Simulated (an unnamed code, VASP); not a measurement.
**One calculation of CaO, two programs**

```
Ca O
1.0
     0.00000    2.40650    2.40650
     2.40650    0.00000    2.40650
     2.40650    2.40650    0.00000
Ca O
1 1
Cartesian
  0.0000 0.0000 0.0000
  2.4065 2.4065 2.4065
```

Alike in both runs: task single point; functional PBEsol; k mesh 6 × 6 × 6; no spin polarisation.

|  | VASP | unnamed code |
| --- | --- | --- |
| version | VASP 6.6.1 | unnamed code |
| potentials or method | VASP PAW PBE potentials, release 64 (Ca_sv, O), cutoff 600 eV | plane waves, PAW |
| occupations | gaussian, width 0.01 eV | fixed |
| valence electrons in the cell | 16 | 16 |

```tsv
	VASP	unnamed code	unnamed code less VASP
gap on the k mesh at the Fermi level (eV)	3.54	3.56	+0.020
```

VASP's potentials were made for PBE, not for PBEsol.
